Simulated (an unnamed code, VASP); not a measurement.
## Two plane-wave programs on SrTiTe3

File INCAR:

```
  ALGO = Normal
  EDIFF = 1E-7
  EDIFFG = -0.04
  ENCUT = 600
  GGA = PE
  IBRION = 2
  ISIF = 3
  ISMEAR = 0
  LASPH = T
  LCHARG = F
  LREAL = F
  LWAVE = F
  NELM = 100
  NSW = 90
  PREC = Accurate
  SIGMA = 0.1
```

Contents of KPOINTS:

```
k-points
0
Gamma
  4 4 4
```

File POSCAR:

```
SrTiTe3
1.0
    4.9744576200      0.0000000000      0.0000000000
    0.0000000000      4.9744576200      0.0000000000
    0.0000000000      0.0000000000      5.5905849900
Sr Ti Te
1 1 3
Direct
    0.5000000000      0.5000000000      0.5000000000
    0.0000000000      0.0000000000      0.0000000000
    0.0000000000      0.0000000000      0.5000000000
    0.0000000000      0.5000000000      0.0000000000
    0.5000000000      0.0000000000      0.0000000000
```

Input for the unnamed code:

```yaml
crystal:
  lattice:
    - [4.97445762, 0.0, 0.0]
    - [0.0, 4.97445762, 0.0]
    - [0.0, 0.0, 5.59058499]
  atoms:
    - { symbol: Sr, position: [0.5, 0.5, 0.5] }
    - { symbol: Ti, position: [0.0, 0.0, 0.0] }
    - { symbol: Te, position: [0.0, 0.0, 0.5] }
    - { symbol: Te, position: [0.0, 0.5, 0.0] }
    - { symbol: Te, position: [0.5, 0.0, 0.0] }
basis:
  ecutwfc: 420
kpoints:
  mp_grid: { grid: [4, 4, 4] }
hamiltonian:
  xc: pbe
scf:
  occupations: { method: gaussian, width: 0.1 }
  lower_state_search: "off"
output:
  forces: true
  stress: true
  eigenvalues: true
relax:
  adjacent_minimum: "off"
  f_tol: 0.04
  max_steps: 70
  cell: { stress_tol: 0.4 }
```

Change from the starting cell: species swapped into the KCrF3 type (P4/mmm, No. 123).

Alike in both runs: task relaxation of cell and atoms; functional PBE; k mesh 4 × 4 × 4; occupations gaussian, width 0.1 eV; no spin polarisation.

|  | VASP | unnamed code |
| --- | --- | --- |
| version | VASP 6.6.1 | unnamed code |
| potentials or method | VASP PAW PBE potentials, release 64 (Sr_sv, Ti_sv, Te), cutoff 600 eV | scalar-relativistic, plane waves, PAW |
| valence electrons in the cell | 40 | 70 |

VASP gave:

- gap on the k mesh at the Fermi level, each at its own relaxed structure (eV): none
- relaxed volume (Å³/atom): 32.09
- relaxed cell length with the largest relative difference (Å): 5.436

Task: Estimate the unnamed code's values.

Result: gap on the k mesh at the Fermi level, each at its own relaxed structure (eV): none; relaxed volume (Å³/atom): 32.08; relaxed cell length with the largest relative difference (Å): 5.430.

A gap of «none» marks a metal or a gap that the smearing closes. VASP's potentials hold 40 valence electrons a cell and the unnamed code's 70, so a difference there can come from the potentials and not from the codes.

Neither program's run includes spin-orbit coupling. Noted on VASP's run: the volume moved by over 15 %.

Run times:

- unnamed code: 41 s of wall time on 1 thread of an Arm Neoverse V2, started by `dft run input.yaml --threads 1 --pin off --max-ram 2048MiB --backend cpu --events-out ev --progress --plain --runs-dir out`.

Each time is that of a single run on a host shared with other jobs, which can slow it. The unnamed code's time covers its whole relaxation, of 6 steps. The unnamed code was a development build.
